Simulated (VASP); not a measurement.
# Pt (P6_3/mmc) in VASP: notebook

The runs below take Pt through relaxation of shape and atoms at fixed volume, relaxation of cell and atoms, with PBE.

All numbers are computed with VASP 6.6.1; they aren't measurements. Logs are shortened: lines on timing, memory, paths and dates and some standing lists are left out, and cuts for length are marked.

### Step 1. The cell of the first run

Symmetry: P6_3/mmc, No. 194, hexagonal system. The conventional cell has a = 2.328 Å, b = 2.328 Å, c = 4.031 Å, α = 90.00°, β = 90.00°, γ = 120.00°. Within 3.1 Å of Pt (site symmetry -6m2) lie 12 Pt at 2.33 to 2.42 Å.

This isn't the form of Pt at room conditions, which is fcc.

### Step 2. Relaxation of shape and atoms at fixed volume, PBE

Contents of INCAR:

```
PREC = Accurate
ENCUT = 600
EDIFF = 1E-7
ISMEAR = -1
SIGMA = 0.05
LREAL = F
LASPH = T
NELM = 100
ALGO = Normal
ISIF = 4
LWAVE = F
LCHARG = F
GGA = PE
IBRION = 2
NSW = 50
EDIFFG = -0.005
```

Contents of KPOINTS:

```
Automatic mesh
0
Gamma
  15 15 8
```

Contents of POSCAR:

```
Pt
1.0
    2.3276973805      0.0000000000      0.0000000000
   -1.1638486903      2.0158450639      0.0000000000
    0.0000000000      0.0000000000      4.0306206550
Pt
2
Direct
    0.3333333333      0.6666666667      0.2500000000
    0.6666666667      0.3333333333      0.7500000000
```

Potentials or basis: VASP PAW PBE potentials, release 64 (Pt).

On the command line:

```console
> cat potpaw_PBE.64/Pt/POTCAR > POTCAR
> mpirun -np 1 vasp_std > vasp.out
```

OUTCAR:

```text
PREC = Accurate
   ENCUT = 600
   EDIFF = 1E-7
   ISMEAR = -1
   LREAL = F
   LASPH = T
   NELM = 100
   ISIF = 4
   GGA = PE
   IBRION = 2
   NSW = 50
   EDIFFG = -0.005

 ion  position               nearest neighbor table
   1  0.333  0.667  0.250-   2 2.42   2 2.42   2 2.42   2 2.42   2 2.42   2 2.42   2 3.36   2 3.36
                             2 3.36   2 3.36   2 3.36   2 3.36
   2  0.667  0.333  0.750-   1 2.42   1 2.42   1 2.42   1 2.42   1 2.42   1 2.42   1 3.36   1 3.36
                             1 3.36   1 3.36   1 3.36   1 3.36

  LATTYP: Found a hexagonal cell.
 ALAT       =     2.3276973805
 C/A-ratio  =     1.7315913524

  Lattice vectors:

 A1 = (   2.3276973805,   0.0000000000,   0.0000000000)
 A2 = (  -1.1638486903,   2.0158450639,   0.0000000000)
 A3 = (   0.0000000000,   0.0000000000,   4.0306206550)

Analysis of symmetry for initial positions (statically):
=====================================================================
 Subroutine PRICEL returns:
 Original cell was already a primitive cell.

 Routine SETGRP: Setting up the symmetry group for a
 hexagonal supercell.

 Subroutine GETGRP returns: Found 24 space group operations
 (whereof 12 operations were pure point group operations)
 out of a pool of 24 trial point group operations.

The static configuration has the point symmetry D_3d.
 The point group associated with its full space group is D_6h.

Analysis of symmetry for dynamics (positions and initial velocities):
=====================================================================
 Subroutine PRICEL returns:
 Original cell was already a primitive cell.

 Routine SETGRP: Setting up the symmetry group for a
 hexagonal supercell.

 Subroutine GETGRP returns: Found 24 space group operations
 (whereof 12 operations were pure point group operations)
 out of a pool of 24 trial point group operations.

The dynamic configuration has the point symmetry D_3d.
 The point group associated with its full space group is D_6h.

 Subroutine INISYM returns: Found 24 space group operations
 (whereof 12 operations are pure point group operations),
 and found     1 'primitive' translations

----------------------------------------------------------------------------------------

                                     Primitive cell

  volume of cell :      18.9128

  direct lattice vectors                    reciprocal lattice vectors
     2.327697381  0.000000000  0.000000000     0.429609110  0.248034935  0.000000000
    -1.163848690  2.015845064  0.000000000     0.000000000  0.496069871  0.000000000
     0.000000000  0.000000000  4.030620655     0.000000000  0.000000000  0.248100748

  length of vectors
     2.327697381  2.327697381  4.030620655     0.496069871  0.496069871  0.248100748

  position of ions in fractional coordinates (direct lattice)
     0.333333333  0.666666667  0.250000000
     0.666666667  0.333333333  0.750000000

  ion indices of the primitive-cell ions
   primitive index   ion index
                 1           1
                 2           2

----------------------------------------------------------------------------------------

 KPOINTS: Automatic mesh

Automatic generation of k-mesh.
 Grid dimensions read from file:
 generate k-points for:   15   15    8

 Generating k-lattice:

  Cartesian coordinates                     Fractional coordinates (reciprocal lattice)
     0.028640607  0.016535662  0.000000000     0.066666667  0.000000000  0.000000000
     0.000000000  0.033071325  0.000000000     0.000000000  0.066666667  0.000000000
     0.000000000  0.000000000  0.031012594     0.000000000  0.000000000  0.125000000

  Length of vectors
     0.033071325  0.033071325  0.031012594

  Shift w.r.t. Gamma in fractional coordinates (k-lattice)
     0.000000000  0.000000000  0.000000000

 Subroutine IBZKPT returns following result:
 ===========================================

 Found    135 irreducible k-points:

 Following reciprocal coordinates:
            Coordinates               Weight
  0.000000  0.000000  0.000000      1.000000
  0.066667  0.000000  0.000000      6.000000
  0.133333  0.000000  0.000000      6.000000
  0.200000 -0.000000  0.000000      6.000000
  0.266667  0.000000  0.000000      6.000000
  0.333333  0.000000  0.000000      6.000000
[... 16 lines left out ...]
  0.333333  0.200000  0.000000     12.000000
  0.400000  0.200000  0.000000      6.000000
 [... further k-points ...]
   k-points           NKPTS =    135   k-points in BZ     NKDIM =    135   number of bands    NBANDS=     14
   number of dos      NEDOS =    301   number of ions     NIONS =      2
   total plane-waves  NPLWV =  12800
   dimension x,y,z NGX =    20 NGY =   20 NGZ =   32
   dimension x,y,z NGXF=    40 NGYF=   40 NGZF=   64
   ions per type =               2
   NGX,Y,Z   is equivalent  to a cutoff of  14.28, 14.28, 13.20 a.u.
   NGXF,Y,Z  is equivalent  to a cutoff of  28.57, 28.57, 26.40 a.u.
 SYSTEM =  unknown system
   PREC   = accura    normal or accurate (medium, high low for compatibility)
   ISTART =      0    job   : 0-new  1-cont  2-samecut
   ICHARG =      2    charge: 1-file 2-atom 10-const
   ISPIN  =      1    spin polarized calculation?
   LNONCOLLINEAR =      F non collinear calculations
   LSORBIT =      F    spin-orbit coupling
   LASPH  =      T    aspherical Exc in radial PAW
   ENCUT  =  600.0 eV  44.10 Ry    6.64 a.u.   4.65  4.65  8.05*2*pi/ulx,y,z
   NELM   =    100;   NELMIN=  2; NELMDL= -5     # of ELM steps
   EDIFF  = 0.1E-06   stopping-criterion for ELM
   LREAL  =      F    real-space projection
   EDIFFG = -.5E-02   stopping-criterion for IOM
   NSW    =     50    number of steps for IOM
   IBRION =      2    ionic relax: 0-MD 1-quasi-New 2-CG
   NFREE  =      1    steps in history (QN), initial steepest desc. (CG)
   ISIF   =      4    stress and relaxation
   ISYM   =      2    0-nonsym 1-usesym 2-fastsym
   POTIM  = 0.5000    time-step for ionic-motion
   TEBEG  =    0.0;   TEEND  =   0.0 temperature during run
   PSTRESS=    0.0 pullay stress
   NELECT =      20.0000    total number of electrons
   NUPDOWN=      -1.0000    fix difference up-down
   EMIN   =  10.00;   EMAX   =-10.00  energy-range for DOS
   EFERMI =   0.00;   METHOD = LEGACY
   ISMEAR =    -1;   SIGMA  =   0.05  broadening in eV -4-tet -1-fermi 0-gaus
   EFERMI_NEDOS =   21; number of points for ismear=-14 and -15
   IALGO  =     38    algorithm
   IMIX   =      4    mixing-type and parameters
     AMIX     =   0.40;   BMIX     =  1.00
     AMIX_MAG =   1.60;   BMIX_MAG =  1.00
  volume/ion in A,a.u.               =       9.46        63.81
  Fermi-wavevector in a.u.,A,eV,Ry     =   1.667886  3.151847 37.849270  2.781843
  Thomas-Fermi vector in A             =   2.753829
   LORBIT       =      0    0 simple, 1 ext, 2 COOP (PROOUT), +10 PAW based schemes
   GGA     = PE    functional components
   LHFCALC =     F    Hartree Fock is set to
   AEXX    =    0.0000 exact exchange contribution
   IVDW    =     0    specifies the selected vdW correction
   LEPSILON=     F    determine dielectric tensor
   LRPA    =     F    only Hartree local field effects (RPA)
 conjugate gradient relaxation of ions
 non-spin polarized calculation
  energy-cutoff  :      600.00
  volume of cell :       18.91
 maximum number of plane-waves:       644
 NGX is ok and might be reduce to    20

--------------------------------------- Ionic step        1  -------------------------------------------

 number of electron      20.0000002 magnetization

 Free energy of the ion-electron system (eV)
  ---------------------------------------------------
  ext. energy  EPLUGINS =         0.00000000
  ---------------------------------------------------
  free energy    TOTEN  =        -0.99697448 eV

  energy without entropy =       -0.98285934  energy(sigma->0) =       -0.98991691

------------------------ aborting loop because EDIFF is reached ----------------------------------------

  FORCE on cell =-STRESS in cart. coord.  units (eV):
  Direction    XX          YY          ZZ          XY          YZ          ZX
  --------------------------------------------------------------------------------------
  -------------------------------------------------------------------------------------
  Total       57.7883849     57.7883849     51.6211989     -0.0000000      0.0000000     -0.0000000
  in kB     4895.4829903   4895.4829906   4373.0362307     -0.0000001      0.0000000     -0.0000000
  external PRESSURE =    4721.3340706 kB  Pullay stress =       0.0000000 kB
[... 89 lines left out ...]
  FREE ENERGIE OF THE ION-ELECTRON SYSTEM (eV)
  ---------------------------------------------------
  free  energy   TOTEN  =        -1.0575382494 eV

  energy  without entropy=       -1.0406971828  energy(sigma->0) =       -1.04911772

[... ionic steps 4 to 14 ...]

--------------------------------------- Ionic step       15  -------------------------------------------

 number of electron      20.0000001 magnetization

------------------------ aborting loop because EDIFF is reached ----------------------------------------
[... 67 lines left out ...]
--------------------------------------- Ionic step       17  -------------------------------------------

 number of electron      20.0000001 magnetization

 Free energy of the ion-electron system (eV)
  ---------------------------------------------------
  ext. energy  EPLUGINS =         0.00000000
  ---------------------------------------------------
  free energy    TOTEN  =        -1.05774717 eV

  energy without entropy =       -1.04111716  energy(sigma->0) =       -1.04943216

 E-fermi :  22.8383     XC(G=0): -16.4238

 val. band max:       22.8290182035   @ k =   0.2000   0.0667   0.0000
 cond. band min:      22.8426655243   @ k =   0.3333   0.2667   0.3750
 fundamental gap:      0.0136473208
 Fermi energy:        22.8383365999

 k-point     1 :       0.0000    0.0000    0.0000
  band No.  band energies     occupation
      1       6.4061      2.00000
      2       8.9774      2.00000
      3      14.4667      2.00000
      4      15.1093      2.00000
      5      15.1093      2.00000
      6      16.1198      2.00000
      7      16.1198      2.00000
      8      18.1501      2.00000
      9      18.1501      2.00000
     10      20.2788      2.00000
     11      22.1515      2.00000
     12      22.1515      2.00000
     13      32.5081      0.00000
     14      35.0430      0.00000
[... 377 lines left out ...]
      1      10.3318      2.00000
      2      11.1041      2.00000
      3      11.9055      2.00000
      4      14.5008      2.00000
      5      15.1873      2.00000
      6      15.2365      2.00000
      7      16.9660      2.00000
      8      21.3605      2.00000
      9      22.0663      2.00000
     10      22.4046      1.99966
     11      28.3129      0.00000
     12      29.4861      0.00000
     13      31.8069      0.00000
     14      36.0329      0.00000

 [... further k-points ...]
[... 5 lines left out ...]
  --------------------------------------------------------------------------------------
  -------------------------------------------------------------------------------------
  Total       55.5095081     55.5095082     55.5111496     -0.0000000      0.0000000     -0.0000000
  in kB     4702.4303077   4702.4303151   4702.5693644     -0.0000028      0.0000000     -0.0000000
  external PRESSURE =    4702.4766624 kB  Pullay stress =       0.0000000 kB
[... 17 lines left out ...]
  FREE ENERGIE OF THE ION-ELECTRON SYSTEM (eV)
  ---------------------------------------------------
  free  energy   TOTEN  =        -1.0577471659 eV

  energy  without entropy=       -1.0411171567  energy(sigma->0) =       -1.04943216

 reached required accuracy - stopping structural energy minimisation
```

Wall time 3.6 min (1 thread of Intel Xeon 6975P-C (Granite Rapids), shared host); peak memory 0.17 GiB.

What came out:

- Free energy: -1.0577 eV
- Energy gained by relaxing: 30.4 meV/atom
- Ionic steps: 17
- Pressure after relaxing: 470.2 GPa
- Band gap on the k mesh: zero (bands 10 and 11 overlap by 2.89 eV)

Step by step:
```csv
step,energy change (eV),largest force (eV/Å),pressure (GPa),volume (Å³)
1,0.0000,0.0000,472.13,18.91
2,0.5718,0.0000,481.78,18.91
3,-0.0606,0.0000,470.21,18.91
4,-0.0608,0.0000,470.25,18.91
5,-0.0608,0.0000,470.26,18.91
6,-0.0608,0.0000,470.26,18.91
7,-0.0608,0.0000,470.26,18.91
8,-0.0608,0.0000,470.26,18.91
9,-0.0608,0.0000,470.26,18.91
10,-0.0608,0.0000,470.26,18.91
11,-0.0608,0.0000,470.26,18.91
12,-0.0608,0.0000,470.25,18.91
13,-0.0608,0.0000,470.25,18.91
14,-0.0608,0.0000,470.25,18.91
15,-0.0608,0.0000,470.25,18.91
16,-0.0608,0.0000,470.25,18.91
17,-0.0608,0.0000,470.25,18.91
```

Final structure:
```yaml
crystal:
  lattice:
    - [2.35131, 0.00000, 0.00000]
    - [-1.17565, 2.03629, 0.00000]
    - [0.00000, 0.00000, 3.95009]
  atoms:
    - { symbol: Pt, position: [0.33333, 0.66667, 0.25000] }
    - { symbol: Pt, position: [0.66667, 0.33333, 0.75000] }
```

Caveat: spin-orbit coupling is left out, which moves the levels of the heavy elements.

### Step 3. Relaxation of shape and atoms at fixed volume, PBE

This run uses another cell than the first one, of 11.03 Å³/atom.

Contents of INCAR:

```
SYSTEM = Pt
  ALGO = Normal
  EDIFF = 1E-7
  EDIFFG = -0.005
  ENCUT = 600
  GGA = PE
  IBRION = 2
  ISIF = 4
  ISMEAR = -1
  LASPH = .TRUE.
  LCHARG = .FALSE.
  LREAL = .FALSE.
  LWAVE = .FALSE.
  NELM = 80
  NSW = 50
  PREC = Accurate
  SIGMA = 0.05
```

Contents of KPOINTS:

```
k-points
0
G
  15 15 8
  0 0 0
```

Contents of POSCAR:

```
Pt
1.0
    2.4504289483      0.0000000000      0.0000000000
   -1.2252144742      2.1221337194      0.0000000000
    0.0000000000      0.0000000000      4.2431415765
Pt
2
Direct
    0.3333333333      0.6666666667      0.2500000000
    0.6666666667      0.3333333333      0.7500000000
```

Potentials or basis: VASP PAW PBE potentials, release 64 (Pt).

On the command line:

```console
> cat potpaw_PBE.64/Pt/POTCAR > POTCAR
> mpirun -np 1 vasp_std > vasp.out
```

Run time: 2.1 min. Hardware: 1 thread of Intel Xeon 6975P-C (Granite Rapids), shared host; peak memory 0.17 GiB.

It converged, with:

| Property | Result |
| --- | --- |
| Free energy | -7.5793 eV |
| Energy gained by relaxing | 15.6 meV/atom |
| Ionic steps | 6 |
| Pressure after relaxing | 221.9 GPa |
| Band gap on the k mesh | zero (bands 10 and 11 overlap by 2.22 eV) |

The path:
| step | energy change (eV) | largest force (eV/Å) | pressure (GPa) | volume (Å³) |
| --- | --- | --- | --- | --- |
| 1 | 0.0000 | 0.0000 | 223.10 | 22.06 |
| 2 | 0.0954 | 0.0000 | 223.61 | 22.06 |
| 3 | -0.0311 | 0.0000 | 221.95 | 22.06 |
| 4 | -0.0311 | 0.0000 | 221.93 | 22.06 |
| 5 | -0.0311 | 0.0000 | 221.94 | 22.06 |
| 6 | -0.0311 | 0.0000 | 221.94 | 22.06 |

Final structure:
```yaml
crystal:
  lattice:
    - [2.47223, 0.00000, 0.00000]
    - [-1.23611, 2.14101, 0.00000]
    - [0.00000, 0.00000, 4.16865]
  atoms:
    - { symbol: Pt, position: [0.33333, 0.66667, 0.25000] }
    - { symbol: Pt, position: [0.66667, 0.33333, 0.75000] }
```

Levels at points of the mesh, in eV from the Fermi level:
```tsv
k point	band 7	band 8	band 9	band 10	band 11	band 12	band 13	band 14
(0.00, 0.00, 0.00)	-5.31	-3.61	-3.61	-2.08	-0.48	-0.48	8.05	13.51
(0.00, 0.00, 0.50)	-6.11	-6.11	-1.46	-1.46	-1.46	-1.46	13.04	13.04
```

Caveat: spin-orbit coupling is left out, which moves the levels of the heavy elements.

### Step 4. Relaxation of shape and atoms at fixed volume, PBE

This run uses another cell than the first one, of 12.61 Å³/atom.

Contents of INCAR:

```
SYSTEM = Pt
ALGO = Normal ; EDIFF = 1E-7
EDIFFG = -0.005 ; ENCUT = 600
GGA = PE ; IBRION = 2
ISIF = 4 ; ISMEAR = -1
LASPH = .TRUE. ; LCHARG = .FALSE.
LREAL = .FALSE. ; LWAVE = .FALSE.
NELM = 100 ; NSW = 50
PREC = Accurate ; SIGMA = 0.05
```

KPOINTS is that of step 3.

Contents of POSCAR:

```
Pt
1.0
    2.5619624693      0.0000000000      0.0000000000
   -1.2809812347      2.2187245820      0.0000000000
    0.0000000000      0.0000000000      4.4362720569
Pt
2
Direct
    0.3333333333      0.6666666667      0.2500000000
    0.6666666667      0.3333333333      0.7500000000
```

On the command line:

```console
> cat potpaw_PBE.64/Pt/POTCAR > POTCAR
> mpirun -np 1 vasp_std > vasp.out
```

Run time: 88 s. Hardware: 1 thread of Intel Xeon 6975P-C (Granite Rapids), shared host; peak memory 0.18 GiB.

The run converged. Its results:

| Quantity | Value |
| --- | --- |
| Free energy | -10.5870 eV |
| Energy gained by relaxing | 6.6 meV/atom |
| Ionic steps | 3 |
| Pressure after relaxing | 97.6 GPa |
| Band gap on the k mesh | zero (bands 10 and 11 overlap by 1.77 eV) |

Stress tensor (GPa, compression positive):
```
97.59  0.00  0.00
 0.00 97.59  0.00
 0.00  0.00 97.51
```

Step by step:
```csv
step,energy change (eV),largest force (eV/Å),pressure (GPa),volume (Å³)
1,0.0000,0.0000,98.25,25.22
2,0.0031,0.0000,97.49,25.22
3,-0.0132,0.0000,97.56,25.22
```

Final structure:
```cif
data_structure
_symmetry_space_group_name_H-M 'P 1'
_symmetry_Int_Tables_number 1
_cell_length_a 2.5800
_cell_length_b 2.5800
_cell_length_c 4.3743
_cell_angle_alpha 90.000
_cell_angle_beta 90.000
_cell_angle_gamma 120.000
_cell_volume 25.22
loop_
_atom_site_label
_atom_site_type_symbol
_atom_site_fract_x
_atom_site_fract_y
_atom_site_fract_z
_atom_site_occupancy
Pt1 Pt 0.33333 0.66667 0.25000 1
Pt2 Pt 0.66667 0.33333 0.75000 1
```

Levels at points of the mesh, in eV from the Fermi level:
```csv
k point,band 6,band 7,band 8,band 9,band 10,band 11,band 12,band 13,band 14
"(0.00, 0.00, 0.00)",-4.31,-4.31,-2.85,-2.85,-1.56,-0.36,-0.36,6.71,14.31
"(0.00, 0.00, 0.50)",-4.93,-4.93,-4.93,-1.18,-1.18,-1.18,-1.18,13.40,13.40
```

Caveat: spin-orbit coupling is left out, which moves the levels of the heavy elements.

### Step 5. Relaxation of shape and atoms at fixed volume, PBE

This run uses another cell than the first one, of 14.18 Å³/atom.

Contents of INCAR:

```
PREC = Accurate
ENCUT = 600
EDIFF = 1E-7
ISMEAR = -1
SIGMA = 0.05
LREAL = False
LASPH = True
NELM = 60
ALGO = Normal
ISIF = 4
LWAVE = False
LCHARG = False
GGA = PE
IBRION = 2
NSW = 50
EDIFFG = -0.005
```

Contents of KPOINTS:

```
regular mesh
0
Gamma
  15 15 8
```

Contents of POSCAR:

```
Pt
1.0
    2.6645483439      0.0000000000      0.0000000000
   -1.3322741720      2.3075665554      0.0000000000
    0.0000000000      0.0000000000      4.6139088701
Pt
2
Direct
    0.3333333333      0.6666666667      0.2500000000
    0.6666666667      0.3333333333      0.7500000000
```

On the command line:

```console
> cat potpaw_PBE.64/Pt/POTCAR > POTCAR
> mpirun -np 1 vasp_std > vasp.out
```

Wall time 1.8 min (1 thread of Intel Xeon 6975P-C (Granite Rapids), shared host); peak memory 0.2 GiB.

The run converged. Its results:

```yaml
Free_energy: -11.8073 eV
Energy_gained_by_relaxing: 1.6 meV/atom
Ionic_steps: 3
Pressure_after_relaxing: 33.3 GPa
Band_gap_on_the_k_mesh: zero (bands 10 and 11 overlap by 1.45 eV)
```

The path:
```csv
step,energy change (eV),largest force (eV/Å),pressure (GPa),volume (Å³)
1,0.0000,0.0000,33.66,28.37
2,-0.0027,0.0000,33.25,28.37
3,-0.0032,0.0000,33.33,28.37
```

Final structure:
```xyz
2
Lattice="2.6760 0.0000 0.0000 -1.3380 2.3175 0.0000 0.0000 0.0000 4.5745" Properties=species:S:1:pos:R:3 pbc="T T T"
Pt    0.0000    1.5450    1.1436
Pt    1.3380    0.7725    3.4309
```

Levels at points of the mesh, in eV from the Fermi level:
| k point | band 8 | band 9 | band 10 | band 11 | band 12 | band 13 |
| --- | --- | --- | --- | --- | --- | --- |
| (0.00, 0.00, 0.00) | -2.27 | -2.27 | -1.09 | -0.28 | -0.28 | 5.63 |
| (0.00, 0.00, 0.50) | -4.07 | -0.96 | -0.96 | -0.96 | -0.96 | 12.93 |

Caveat: spin-orbit coupling is left out, which moves the levels of the heavy elements.

(Continued in part 2 of 2.)

The gap in the log of VASP goes by the Fermi energy; the results here count the filled bands.